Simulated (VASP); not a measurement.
# Be2ZnO3 (P6/mmm) in VASP: notebook

Be2ZnO3 is run at these levels: PBE; tasks: single point.

Everything below comes from runs of VASP 6.6.1. Logs are shortened: lines on timing, memory, paths and dates and some standing lists are left out, and cuts for length are marked.

### 1 The cell of the first run

The structure is hexagonal, space group P6/mmm (No. 191). Conventional cell: a = 5.176 Å, b = 5.176 Å, c = 3.024 Å, α = 90.00°, β = 90.00°, γ = 120.00°. Within 2.0 Å of Be (site symmetry -6m2) lie 3 O at 1.49 Å. Zn (site symmetry 6/mmm) has 12 O at 3.00 Å and 2 Zn at 3.02 Å and 12 Be at 3.35 Å within 3.9 Å. Within 2.0 Å of O (site symmetry mmm) lie 2 Be at 1.49 Å.

The cell was built from a structure type or drawn by symmetry, and may not be a known phase.

### 2 Single point, PBE

INCAR

```
ALGO     = Normal         # electronic algorithm
EDIFF    = 1E-6           # SCF threshold, eV
ENCUT    = 600            # plane-wave cutoff, eV
GGA      = PE             # functional
GGA_COMPAT= F            
ISIF     = 2              # what is computed and relaxed
ISMEAR   = 0              # smearing method
LASPH    = T              # aspherical terms in the spheres
LCHARG   = F              # write CHGCAR
LREAL    = F              # projectors in reciprocal space
LWAVE    = F              # write WAVECAR
NBANDS   = 26             # bands
NELM     = 120            # most SCF steps
PREC     = Accurate       # precision mode
SIGMA    = 0.15           # smearing width, eV
```

KPOINTS

```
k-points
0
Gamma
  3 3 3
```

POSCAR

```
Be2ZnO3
1.0
    5.1760169205     -0.0000000035      0.0000000000
   -2.5880084572      4.4825621453      0.0000000000
    0.0000000000      0.0000000000      3.0235553321
Be Zn O
2 1 3
Direct
    0.3333333333      0.6666666667      0.5000000000
    0.6666666667      0.3333333333      0.5000000000
    0.0000000000      0.0000000000      0.0000000000
    0.5000000000      0.0000000000      0.5000000000
    0.0000000000      0.5000000000      0.5000000000
    0.5000000000      0.5000000000      0.5000000000
```

Potentials or basis: VASP PAW PBE potentials, release 64 (Be, Zn, O).

Run with:

```bash
$ cat potpaw_PBE.64/Be/POTCAR potpaw_PBE.64/Zn/POTCAR potpaw_PBE.64/O/POTCAR > POTCAR
$ mpirun -np 1 vasp_std > vasp.out
```

OUTCAR:

```text
EDIFF = 1E-6
   ENCUT = 600
   GGA = PE
   ISIF = 2
   ISMEAR = 0
   LASPH = T
   LREAL = F
   NELM = 120
   PREC = Accurate

 ion  position               nearest neighbor table
   1  0.333  0.667  0.500-   4 1.49   5 1.49   6 1.49
   2  0.667  0.333  0.500-   4 1.49   5 1.49   6 1.49
   3  0.000  0.000  0.000-
   4  0.500  0.000  0.500-   1 1.49   2 1.49
   5  0.000  0.500  0.500-   1 1.49   2 1.49
   6  0.500  0.500  0.500-   1 1.49   2 1.49

  LATTYP: Found a hexagonal cell.
 ALAT       =     5.1760169205
 C/A-ratio  =     0.5841471113

  Lattice vectors:

 A1 = (   5.1760169205,  -0.0000000035,   0.0000000000)
 A2 = (  -2.5880084572,   4.4825621453,   0.0000000000)
 A3 = (   0.0000000000,   0.0000000000,   3.0235553321)

Analysis of symmetry for initial positions (statically):
=====================================================================
 Subroutine PRICEL returns:
 Original cell was already a primitive cell.

 Routine SETGRP: Setting up the symmetry group for a
 hexagonal supercell.

 Subroutine GETGRP returns: Found 24 space group operations
 (whereof 24 operations were pure point group operations)
 out of a pool of 24 trial point group operations.

The static configuration has the point symmetry D_6h.

Analysis of symmetry for dynamics (positions and initial velocities):
=====================================================================
 Subroutine PRICEL returns:
 Original cell was already a primitive cell.

 Routine SETGRP: Setting up the symmetry group for a
 hexagonal supercell.

 Subroutine GETGRP returns: Found 24 space group operations
 (whereof 24 operations were pure point group operations)
 out of a pool of 24 trial point group operations.

The dynamic configuration has the point symmetry D_6h.

 Subroutine INISYM returns: Found 24 space group operations
 (whereof 24 operations are pure point group operations),
 and found     1 'primitive' translations

----------------------------------------------------------------------------------------

                                     Primitive cell

  volume of cell :      70.1520

  direct lattice vectors                    reciprocal lattice vectors
     5.176016921 -0.000000003  0.000000000     0.193198750  0.111543350  0.000000000
    -2.588008457  4.482562145  0.000000000     0.000000000  0.223086701  0.000000000
     0.000000000  0.000000000  3.023555332     0.000000000  0.000000000  0.330736464

  length of vectors
     5.176016921  5.176016920  3.023555332     0.223086701  0.223086701  0.330736464

  position of ions in fractional coordinates (direct lattice)
     0.333333333  0.666666667  0.500000000
     0.666666667  0.333333333  0.500000000
     0.000000000  0.000000000  0.000000000
     0.500000000  0.000000000  0.500000000
     0.000000000  0.500000000  0.500000000
     0.500000000  0.500000000  0.500000000

  ion indices of the primitive-cell ions
   primitive index   ion index
                 1           1
                 2           2
                 3           3
                 4           4
                 5           5
                 6           6

----------------------------------------------------------------------------------------

 KPOINTS: k-points

Automatic generation of k-mesh.
 Grid dimensions read from file:
 generate k-points for:    3    3    3

 Generating k-lattice:

  Cartesian coordinates                     Fractional coordinates (reciprocal lattice)
     0.064399583  0.037181117  0.000000000     0.333333333  0.000000000  0.000000000
     0.000000000  0.074362234  0.000000000     0.000000000  0.333333333  0.000000000
     0.000000000  0.000000000  0.110245488     0.000000000  0.000000000  0.333333333

  Length of vectors
     0.074362234  0.074362234  0.110245488

  Shift w.r.t. Gamma in fractional coordinates (k-lattice)
     0.000000000  0.000000000  0.000000000

 Subroutine IBZKPT returns following result:
 ===========================================

 Found      6 irreducible k-points:

 Following reciprocal coordinates:
            Coordinates               Weight
  0.000000  0.000000  0.000000      1.000000
  0.333333 -0.000000  0.000000      6.000000
  0.333333  0.333333  0.000000      2.000000
  0.000000  0.000000  0.333333      2.000000
  0.333333 -0.000000  0.333333     12.000000
  0.333333  0.333333  0.333333      4.000000
   k-points           NKPTS =      6   k-points in BZ     NKDIM =      6   number of bands    NBANDS=     26
   number of dos      NEDOS =    301   number of ions     NIONS =      6
   total plane-waves  NPLWV =  42336
   dimension x,y,z NGX =    42 NGY =   42 NGZ =   24
   dimension x,y,z NGXF=    84 NGYF=   84 NGZF=   48
   ions per type =               2   1   3
   NGX,Y,Z   is equivalent  to a cutoff of  13.49, 13.49, 13.20 a.u.
   NGXF,Y,Z  is equivalent  to a cutoff of  26.98, 26.98, 26.39 a.u.
 SYSTEM =  unknown system
   PREC   = accura    normal or accurate (medium, high low for compatibility)
   ISTART =      0    job   : 0-new  1-cont  2-samecut
   ICHARG =      2    charge: 1-file 2-atom 10-const
   ISPIN  =      1    spin polarized calculation?
   LNONCOLLINEAR =      F non collinear calculations
   LSORBIT =      F    spin-orbit coupling
   LASPH  =      T    aspherical Exc in radial PAW
   ENCUT  =  600.0 eV  44.10 Ry    6.64 a.u.  10.34 10.34  6.04*2*pi/ulx,y,z
   NELM   =    120;   NELMIN=  2; NELMDL= -5     # of ELM steps
   EDIFF  = 0.1E-05   stopping-criterion for ELM
   LREAL  =      F    real-space projection
   EDIFFG = 0.1E-04   stopping-criterion for IOM
   NSW    =      0    number of steps for IOM
   IBRION =     -1    ionic relax: 0-MD 1-quasi-New 2-CG
   NFREE  =      0    steps in history (QN), initial steepest desc. (CG)
   ISIF   =      2    stress and relaxation
   ISYM   =      2    0-nonsym 1-usesym 2-fastsym
   POTIM  = 0.5000    time-step for ionic-motion
   TEBEG  =    0.0;   TEEND  =   0.0 temperature during run
   PSTRESS=    0.0 pullay stress
   NELECT =      34.0000    total number of electrons
   NUPDOWN=      -1.0000    fix difference up-down
   EMIN   =  10.00;   EMAX   =-10.00  energy-range for DOS
   EFERMI =   0.00;   METHOD = LEGACY
   ISMEAR =     0;   SIGMA  =   0.15  broadening in eV -4-tet -1-fermi 0-gaus
   EFERMI_NEDOS =   21; number of points for ismear=-14 and -15
   IALGO  =     38    algorithm
   IMIX   =      4    mixing-type and parameters
     AMIX     =   0.40;   BMIX     =  1.00
     AMIX_MAG =   1.60;   BMIX_MAG =  1.00
  volume/ion in A,a.u.               =      11.69        78.90
  Fermi-wavevector in a.u.,A,eV,Ry     =   1.285941  2.430077 22.499208  1.653645
  Thomas-Fermi vector in A             =   2.418046
   LORBIT       =      0    0 simple, 1 ext, 2 COOP (PROOUT), +10 PAW based schemes
   GGA     = PE    functional components
   LHFCALC =     F    Hartree Fock is set to
   AEXX    =    0.0000 exact exchange contribution
   IVDW    =     0    specifies the selected vdW correction
   LEPSILON=     F    determine dielectric tensor
   LRPA    =     F    only Hartree local field effects (RPA)
 non-spin polarized calculation
 Gauss-broadening in eV      SIGMA  =   0.15
  energy-cutoff  :      600.00
  volume of cell :       70.15
 maximum number of plane-waves:      2376
 NGX is ok and might be reduce to    42
   NGX = 21   NGY = 21   NGZ = 13

 number of electron      33.9999996 magnetization

 Free energy of the ion-electron system (eV)
  ---------------------------------------------------
  ext. energy  EPLUGINS =         0.00000000
  ---------------------------------------------------
  free energy    TOTEN  =       -32.05985649 eV

  energy without entropy =      -32.01151132  energy(sigma->0) =      -32.03568391

 E-fermi :   0.6751     XC(G=0):  -9.6287

 val. band max:        0.5604531049   @ k =   0.0000   0.0000   0.0000
 cond. band min:       0.6899025893   @ k =   0.0000   0.0000   0.3333
 fundamental gap:      0.1294494844
 Fermi energy:         0.6751110634

 k-point     1 :       0.0000    0.0000    0.0000
  band No.  band energies     occupation
      1     -16.9141      2.00000
      2     -15.9835      2.00000
      3     -15.9835      2.00000
      4      -6.1770      2.00000
      5      -5.8272      2.00000
      6      -5.8272      2.00000
[... 18 lines left out ...]
     25      11.8157      0.00000
     26      13.3552      0.00000

 k-point     2 :       0.3333   -0.0000    0.0000
  band No.  band energies     occupation
      1     -16.7260      2.00000
      2     -16.2042      2.00000
      3     -15.9980      2.00000
      4      -6.1858      2.00000
      5      -5.8716      2.00000
      6      -5.8654      2.00000
[... 18 lines left out ...]
     25      13.4366      0.00000
     26      14.1944      0.00000

 k-point     3 :       0.3333    0.3333    0.0000
  band No.  band energies     occupation
      1     -16.4655      2.00000
      2     -16.4655      2.00000
      3     -16.0210      2.00000
      4      -6.1877      2.00000
      5      -5.8822      2.00000
      6      -5.8822      2.00000
[... 18 lines left out ...]
     25      13.8868      0.00000
     26      13.8868      0.00000

 k-point     4 :       0.0000    0.0000    0.3333
  band No.  band energies     occupation
      1     -16.6400      2.00000
      2     -15.8131      2.00000
      3     -15.8131      2.00000
      4      -6.0022      2.00000
      5      -6.0022      2.00000
      6      -5.8677      2.00000
[... 18 lines left out ...]
     25      13.2024      0.00000
     26      15.6371      0.00000

 k-point     5 :       0.3333   -0.0000    0.3333
  band No.  band energies     occupation
      1     -16.4750      2.00000
      2     -16.0083      2.00000
      3     -15.8269      2.00000
      4      -5.9643      2.00000
      5      -5.9399      2.00000
      6      -5.8568      2.00000
[... 18 lines left out ...]
     25      14.0129      0.00000
     26      14.9297      0.00000

 k-point     6 :       0.3333    0.3333    0.3333
  band No.  band energies     occupation
      1     -16.2443      2.00000
      2     -16.2443      2.00000
      3     -15.8438      2.00000
      4      -5.9299      2.00000
      5      -5.9299      2.00000
      6      -5.8445      2.00000
[... 18 lines left out ...]
     25      13.9271      0.00000
     26      16.3754      0.00000

------------------------ aborting loop because EDIFF is reached ----------------------------------------

  FORCE on cell =-STRESS in cart. coord.  units (eV):
  Direction    XX          YY          ZZ          XY          YZ          ZX
  --------------------------------------------------------------------------------------
  -------------------------------------------------------------------------------------
  Total       -0.3635705     -0.3635705     -0.3413563     -0.0000000      0.0000000      0.0000000
  in kB       -8.3034631     -8.3034631     -7.7961218     -0.0000000      0.0000000      0.0000000
  external PRESSURE =      -8.1343493 kB  Pullay stress =       0.0000000 kB

 VOLUME and BASIS-vectors are now :
 -----------------------------------------------------------------------------
  energy-cutoff  :      600.00
  volume of cell :       70.15
      direct lattice vectors                 reciprocal lattice vectors
     5.176016921 -0.000000003  0.000000000     0.193198750  0.111543350  0.000000000
    -2.588008457  4.482562145  0.000000000     0.000000000  0.223086701  0.000000000
     0.000000000  0.000000000  3.023555332     0.000000000  0.000000000  0.330736464

 POSITION                                       TOTAL-FORCE (eV/Angst)
 -----------------------------------------------------------------------------------
      0.00000      2.98837      1.51178        -0.000000     -0.000000      0.000000
      2.58801      1.49419      1.51178         0.000000      0.000000      0.000000
      0.00000      0.00000      0.00000        -0.000000      0.000000      0.000000
      2.58801     -0.00000      1.51178        -0.000000      0.000000      0.000000
     -1.29400      2.24128      1.51178        -0.000000      0.000000      0.000000
      1.29400      2.24128      1.51178        -0.000000      0.000000      0.000000
 -----------------------------------------------------------------------------------
    total drift:                                0.000000     -0.000000     -0.000000

  FREE ENERGIE OF THE ION-ELECTRON SYSTEM (eV)
  ---------------------------------------------------
  free  energy   TOTEN  =       -32.0598564909 eV

  energy  without entropy=      -32.0115113217  energy(sigma->0) =      -32.03568391
```

Run time: 28 s. Hardware: 1 thread of Intel Xeon Platinum 8259CL at 2.50GHz (Skylake/Cascade Lake), shared host; peak memory 0.19 GiB.

Results:

```
Free energy : -32.0599 eV
Pressure    : -0.8 GPa
```

Caveat: the k points lie up to 0.69 Å⁻¹ apart.

### 3 Single point, PBE

This run uses another cell than the first one, of 8.24 Å³/atom.

INCAR

```
PREC = Accurate
ENCUT = 600
EDIFF = 1E-6
ISMEAR = 0
SIGMA = 0.15
LREAL = False
LASPH = True
NELM = 120
ALGO = Normal
ISIF = 2
LWAVE = False
LCHARG = False
GGA = PE
NBANDS = 26
GGA_COMPAT = False
```

KPOINTS

```
regular mesh
0
Gamma
  3 3 4
```

POSCAR

```
Be2ZnO3
1.0
    4.9221714108      0.0000000000      0.0000000000
   -2.4610857054      4.2627254836      0.0000000000
    0.0000000000      0.0000000000      2.3559237910
Be Zn O
2 1 3
Direct
    0.3333333333      0.6666666667      0.0000000000
    0.6666666667      0.3333333333      0.0000000000
    0.0000000000      0.0000000000      0.0000000000
    0.5000000000      0.0000000000      0.5000000000
    0.5000000000      0.5000000000      0.5000000000
    0.0000000000      0.5000000000      0.5000000000
```

Potentials or basis: VASP PAW PBE potentials, release 64 (Be, Zn, O).

Run with:

```bash
$ cat potpaw_PBE.64/Be/POTCAR potpaw_PBE.64/Zn/POTCAR potpaw_PBE.64/O/POTCAR > POTCAR
$ mpirun -np 1 vasp_std > vasp.out
```

Wall time 22 s (1 thread of Intel Xeon Platinum 8259CL at 2.50GHz (Skylake/Cascade Lake), shared host); peak memory 0.18 GiB.

Results (log left out):

| Item | Value |
| --- | --- |
| Free energy | -30.3680 eV |
| Pressure | 0.2 GPa |
| Band gap on the k mesh | zero (bands 17 and 18 overlap by 0.60 eV) |

Stress tensor (GPa, compression positive):
```
-0.14  0.00  0.00
 0.00 -0.14  0.00
 0.00  0.00  0.78
```

Levels at points of the mesh, in eV from the Fermi level:
```
           k point  band 14  band 15  band 16  band 17  band 18  band 19  band 20  band 21
(0.00, 0.00, 0.00)    -1.43    -1.17    -0.90     0.10     0.10     7.38     7.38     8.42
(0.00, 0.00, 0.50)    -3.09    -0.18    -0.18    -0.07     1.55     4.49     4.74     4.74
```

Caveat: the k points lie up to 0.67 Å⁻¹ apart, too coarse for converged energies and pressures of a metal; semilocal functionals underestimate gaps, so a narrow gap can read as zero.
